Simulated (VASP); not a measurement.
# AgCl (I4/mmm) in VASP: single point with PBE

Aim: the single point of AgCl with PBE.

Program: VASP 6.6.1. These are calculated values, not measurements. Logs are shortened: lines on timing, memory, paths and dates and some standing lists are left out, and cuts for length are marked.

### 1 The cell of the first run

The structure is tetragonal, space group I4/mmm (No. 139). The conventional cell has a = 4.039 Å, b = 4.039 Å, c = 5.546 Å, α = 90.00°, β = 90.00°, γ = 90.00°. Within 3.7 Å of Ag (site symmetry 4/mmm) lie 6 Cl at 2.77 to 2.86 Å. Cl (site symmetry 4/mmm) has 6 Ag at 2.77 to 2.86 Å within 3.7 Å.

### 2 Single point, PBE (equal xx and yy strain of +3 %)

INCAR reads:

```
ALGO     = Normal         # electronic algorithm
EDIFF    = 1E-6           # SCF threshold, eV
ENCUT    = 500            # plane-wave cutoff, eV
GGA      = PE             # functional
GGA_COMPAT= F            
ISIF     = 2              # what is computed and relaxed
ISMEAR   = -1             # smearing method
LASPH    = T              # aspherical terms in the spheres
LCHARG   = T              # write CHGCAR
LELF     = T              # ELF
LREAL    = F              # projectors in reciprocal space
LVHAR    = T            
LWAVE    = F              # write WAVECAR
NBANDS   = 16             # bands
NELM     = 120            # most SCF steps
PREC     = Accurate       # precision mode
SIGMA    = 0.02           # smearing width, eV
```

KPOINTS reads:

```
k-points
0
Gamma
  8 8 8
```

POSCAR reads:

```
AgCl
1.0
    0.0000000000      2.8563445000      2.7731500000
    2.8563445000      0.0000000000      2.7731500000
    2.8563445000      2.8563445000      0.0000000000
Ag Cl
1 1
Direct
    0.5000000000      0.5000000000      0.5000000000
    0.0000000000      0.0000000000      0.0000000000
```

Potentials or basis: VASP PAW PBE potentials, release 64 (Ag, Cl).

Started as:

```sh
$ cat potpaw_PBE.64/Ag/POTCAR potpaw_PBE.64/Cl/POTCAR > POTCAR
$ mpirun -np 1 vasp_std > vasp.out
```

OUTCAR:

```text
EDIFF = 1E-6
   ENCUT = 500
   GGA = PE
   ISIF = 2
   ISMEAR = -1
   LASPH = T
   LREAL = F
   NELM = 120
   PREC = Accurate

 ion  position               nearest neighbor table
   1  0.500  0.500  0.500-   2 2.77   2 2.77   2 2.86   2 2.86   2 2.86   2 2.86
   2  0.000  0.000  0.000-   1 2.77   1 2.77   1 2.86   1 2.86   1 2.86   1 2.86

  LATTYP: Found a body centered tetragonal cell.
 ALAT       =     4.0394811307
 C/A-ratio  =     1.3730228761

  Lattice vectors:

 A1 = (   0.0000000000,  -2.8563445000,  -2.7731500000)
 A2 = (   0.0000000000,   2.8563445000,  -2.7731500000)
 A3 = (   2.8563445000,   0.0000000000,   2.7731500000)

Analysis of symmetry for initial positions (statically):
=====================================================================
 Subroutine PRICEL returns:
 Original cell was already a primitive cell.

 Routine SETGRP: Setting up the symmetry group for a
 body centered tetragonal supercell.

 Subroutine GETGRP returns: Found 16 space group operations
 (whereof 16 operations were pure point group operations)
 out of a pool of 16 trial point group operations.

The static configuration has the point symmetry D_4h.

Analysis of symmetry for dynamics (positions and initial velocities):
=====================================================================
 Subroutine PRICEL returns:
 Original cell was already a primitive cell.

 Routine SETGRP: Setting up the symmetry group for a
 body centered tetragonal supercell.

 Subroutine GETGRP returns: Found 16 space group operations
 (whereof 16 operations were pure point group operations)
 out of a pool of 16 trial point group operations.

The dynamic configuration has the point symmetry D_4h.

 Subroutine INISYM returns: Found 16 space group operations
 (whereof 16 operations are pure point group operations),
 and found     1 'primitive' translations

----------------------------------------------------------------------------------------

                                     Primitive cell

  volume of cell :      45.2506

  direct lattice vectors                    reciprocal lattice vectors
     0.000000000  2.856344500  2.773150000    -0.175048913  0.175048913  0.180300380
     2.856344500  0.000000000  2.773150000     0.175048913 -0.175048913  0.180300380
     2.856344500  2.856344500  0.000000000     0.175048913  0.175048913 -0.180300380

  length of vectors
     3.981088397  3.981088397  4.039481131     0.306255565  0.306255565  0.306255565

  position of ions in fractional coordinates (direct lattice)
     0.500000000  0.500000000  0.500000000
     0.000000000  0.000000000  0.000000000

  ion indices of the primitive-cell ions
   primitive index   ion index
                 1           1
                 2           2

----------------------------------------------------------------------------------------

 KPOINTS: k-points

Automatic generation of k-mesh.
 Grid dimensions read from file:
 generate k-points for:    8    8    8

 Generating k-lattice:

  Cartesian coordinates                     Fractional coordinates (reciprocal lattice)
    -0.021881114  0.021881114  0.022537548     0.125000000 -0.000000000  0.000000000
     0.021881114 -0.021881114  0.022537548    -0.000000000  0.125000000  0.000000000
     0.021881114  0.021881114 -0.022537548     0.000000000  0.000000000  0.125000000

  Length of vectors
     0.038281946  0.038281946  0.038281946

  Shift w.r.t. Gamma in fractional coordinates (k-lattice)
     0.000000000  0.000000000  0.000000000

 Subroutine IBZKPT returns following result:
 ===========================================

 Found     59 irreducible k-points:

 Following reciprocal coordinates:
            Coordinates               Weight
  0.000000  0.000000  0.000000      1.000000
  0.125000  0.000000  0.000000      8.000000
  0.250000  0.000000  0.000000      8.000000
  0.375000  0.000000  0.000000      8.000000
  0.500000  0.000000  0.000000      4.000000
  0.125000  0.125000  0.000000      2.000000
[... 16 lines left out ...]
  0.250000  0.000000  0.125000     16.000000
  0.375000  0.000000  0.125000     16.000000
 [... further k-points ...]
   k-points           NKPTS =     59   k-points in BZ     NKDIM =     59   number of bands    NBANDS=     16
   number of dos      NEDOS =    301   number of ions     NIONS =      2
   total plane-waves  NPLWV =  27000
   dimension x,y,z NGX =    30 NGY =   30 NGZ =   30
   dimension x,y,z NGXF=    60 NGYF=   60 NGZF=   60
   ions per type =               1   1
   NGX,Y,Z   is equivalent  to a cutoff of  12.53, 12.53, 12.35 a.u.
   NGXF,Y,Z  is equivalent  to a cutoff of  25.06, 25.06, 24.69 a.u.
 SYSTEM =  unknown system
   PREC   = accura    normal or accurate (medium, high low for compatibility)
   ISTART =      0    job   : 0-new  1-cont  2-samecut
   ICHARG =      2    charge: 1-file 2-atom 10-const
   ISPIN  =      1    spin polarized calculation?
   LNONCOLLINEAR =      F non collinear calculations
   LSORBIT =      F    spin-orbit coupling
   LASPH  =      T    aspherical Exc in radial PAW
   ENCUT  =  500.0 eV  36.75 Ry    6.06 a.u.   7.26  7.26  7.36*2*pi/ulx,y,z
   NELM   =    120;   NELMIN=  2; NELMDL= -5     # of ELM steps
   EDIFF  = 0.1E-05   stopping-criterion for ELM
   LREAL  =      F    real-space projection
   EDIFFG = 0.1E-04   stopping-criterion for IOM
   NSW    =      0    number of steps for IOM
   IBRION =     -1    ionic relax: 0-MD 1-quasi-New 2-CG
   NFREE  =      0    steps in history (QN), initial steepest desc. (CG)
   ISIF   =      2    stress and relaxation
   ISYM   =      2    0-nonsym 1-usesym 2-fastsym
   POTIM  = 0.5000    time-step for ionic-motion
   TEBEG  =    0.0;   TEEND  =   0.0 temperature during run
   PSTRESS=    0.0 pullay stress
   NELECT =      18.0000    total number of electrons
   NUPDOWN=      -1.0000    fix difference up-down
   EMIN   =  10.00;   EMAX   =-10.00  energy-range for DOS
   EFERMI =   0.00;   METHOD = LEGACY
   ISMEAR =    -1;   SIGMA  =   0.02  broadening in eV -4-tet -1-fermi 0-gaus
   EFERMI_NEDOS =   21; number of points for ismear=-14 and -15
   IALGO  =     38    algorithm
   IMIX   =      4    mixing-type and parameters
     AMIX     =   0.40;   BMIX     =  1.00
     AMIX_MAG =   1.60;   BMIX_MAG =  1.00
  volume/ion in A,a.u.               =      22.63       152.68
  Fermi-wavevector in a.u.,A,eV,Ry     =   1.203994  2.275218 19.723011  1.449600
  Thomas-Fermi vector in A             =   2.339731
   LORBIT       =      0    0 simple, 1 ext, 2 COOP (PROOUT), +10 PAW based schemes
   GGA     = PE    functional components
   LHFCALC =     F    Hartree Fock is set to
   AEXX    =    0.0000 exact exchange contribution
   IVDW    =     0    specifies the selected vdW correction
   LEPSILON=     F    determine dielectric tensor
   LRPA    =     F    only Hartree local field effects (RPA)
 non-spin polarized calculation
  energy-cutoff  :      500.00
  volume of cell :       45.25
 maximum number of plane-waves:      1171
 NGX is ok and might be reduce to    30

 number of electron      17.9999995 magnetization

 Free energy of the ion-electron system (eV)
  ---------------------------------------------------
  ext. energy  EPLUGINS =         0.00000000
  ---------------------------------------------------
  free energy    TOTEN  =        -5.39689887 eV

  energy without entropy =       -5.39689887  energy(sigma->0) =       -5.39689887

 E-fermi :   3.6455     XC(G=0):  -9.6566

 val. band max:        3.1743335734   @ k =   0.5000   0.0000   0.0000
 cond. band min:       4.0276605911   @ k =   0.0000   0.0000   0.0000
 fundamental gap:      0.8533270177
 Fermi energy:         3.6455435713

 k-point     1 :       0.0000    0.0000    0.0000
  band No.  band energies     occupation
      1     -11.6787      2.00000
      2       0.8508      2.00000
      3       0.8508      2.00000
      4       0.9048      2.00000
      5       0.9114      2.00000
      6       0.9118      2.00000
[... 8 lines left out ...]
     15      15.8491      0.00000
     16      15.8491      0.00000

 k-point     2 :       0.1250    0.0000    0.0000
  band No.  band energies     occupation
      1     -11.6278      2.00000
      2       0.2022      2.00000
      3       0.2889      2.00000
      4       0.3156      2.00000
      5       0.9051      2.00000
      6       0.9327      2.00000
[... 8 lines left out ...]
     15      15.0678      0.00000
     16      15.7374      0.00000

 k-point     3 :       0.2500    0.0000    0.0000
  band No.  band energies     occupation
      1     -11.5006      2.00000
      2      -0.7161      2.00000
      3      -0.2748      2.00000
      4      -0.2027      2.00000
      5       1.0214      2.00000
      6       1.0330      2.00000
[... 8 lines left out ...]
     15      15.3561      0.00000
     16      15.5910      0.00000

 k-point     4 :       0.3750    0.0000    0.0000
  band No.  band energies     occupation
      1     -11.3665      2.00000
      2      -1.4244      2.00000
      3      -0.6190      2.00000
      4      -0.5353      2.00000
      5       1.1362      2.00000
      6       1.1426      2.00000
[... 8 lines left out ...]
     15      16.2080      0.00000
     16      16.2916      0.00000
[... 324 lines left out ...]
 k-point    22 :       0.1250    0.0000    0.1250
  band No.  band energies     occupation
      1     -11.6156      2.00000
      2      -0.1616      2.00000
      3       0.5289      2.00000
      4       0.6178      2.00000
      5       0.8115      2.00000
      6       0.9291      2.00000
[... 8 lines left out ...]
     15      16.9904      0.00000
     16      17.0120      0.00000

 k-point    23 :       0.2500    0.0000    0.1250
  band No.  band energies     occupation
      1     -11.5202      2.00000
      2      -0.6753      2.00000
      3       0.0191      2.00000
      4       0.1383      2.00000
      5       0.8822      2.00000
      6       1.0455      2.00000
[... 8 lines left out ...]
     15      16.4312      0.00000
     16      16.9308      0.00000

 k-point    24 :       0.3750    0.0000    0.1250
  band No.  band energies     occupation
      1     -11.3924      2.00000
      2      -1.1706      2.00000
      3      -0.5051      2.00000
      4      -0.3357      2.00000
      5       1.0141      2.00000
      6       1.1580      2.00000
[... 8 lines left out ...]
     15      16.7341      0.00000
     16      16.9320      0.00000

 [... further k-points ...]

------------------------ aborting loop because EDIFF is reached ----------------------------------------

  FORCE on cell =-STRESS in cart. coord.  units (eV):
  Direction    XX          YY          ZZ          XY          YZ          ZX
  --------------------------------------------------------------------------------------
  -------------------------------------------------------------------------------------
  Total       -0.3060741     -0.3060741     -0.2297078      0.0000000     -0.0000000      0.0000000
  in kB      -10.8370887    -10.8370887     -8.1332066      0.0000000     -0.0000000      0.0000000
  external PRESSURE =      -9.9357947 kB  Pullay stress =       0.0000000 kB

 VOLUME and BASIS-vectors are now :
 -----------------------------------------------------------------------------
  energy-cutoff  :      500.00
  volume of cell :       45.25
      direct lattice vectors                 reciprocal lattice vectors
     0.000000000  2.856344500  2.773150000    -0.175048913  0.175048913  0.180300380
     2.856344500  0.000000000  2.773150000     0.175048913 -0.175048913  0.180300380
     2.856344500  2.856344500  0.000000000     0.175048913  0.175048913 -0.180300380

 POSITION                                       TOTAL-FORCE (eV/Angst)
 -----------------------------------------------------------------------------------
      2.85634      2.85634      2.77315         0.000000     -0.000000      0.000000
      0.00000      0.00000      0.00000        -0.000000      0.000000     -0.000000
 -----------------------------------------------------------------------------------
    total drift:                                0.000000      0.000000      0.000000

  FREE ENERGIE OF THE ION-ELECTRON SYSTEM (eV)
  ---------------------------------------------------
  free  energy   TOTEN  =        -5.3968988714 eV

  energy  without entropy=       -5.3968988714  energy(sigma->0) =       -5.39689887
```

Run time: 33 s. Hardware: 1 thread of Intel Xeon Platinum 8259CL at 2.50GHz (Skylake/Cascade Lake), shared host; peak memory 0.19 GiB.

Results:

```yaml
Free_energy: -5.3969 eV
Pressure: -1.0 GPa
Band_gap_on_the_k_mesh: 0.85 eV (least direct gap 2.99 eV)
```

Levels at points of the mesh, in eV from the valence-band top:
```
           k point  band 6  band 7  band 8  band 9  band 10  band 11  band 12  band 13
(0.00, 0.00, 0.00)   -2.26   -2.24   -2.14   -2.14     0.85    10.77    10.77    10.86
(0.50, 0.00, 0.00)   -1.98   -1.70   -0.17    0.00     4.31     6.15     7.55     7.84
(0.50, 0.50, 0.00)   -2.08   -1.89   -1.89   -1.83     2.38     7.91     8.56    10.99
(0.50, 0.00, 0.50)   -2.11   -1.89   -1.88   -1.84     2.40     8.09     8.27    10.99
```

Caveat: the cell differs from its parent crystal (equal xx and yy strain of +3 %). A k mesh can miss the band edges.
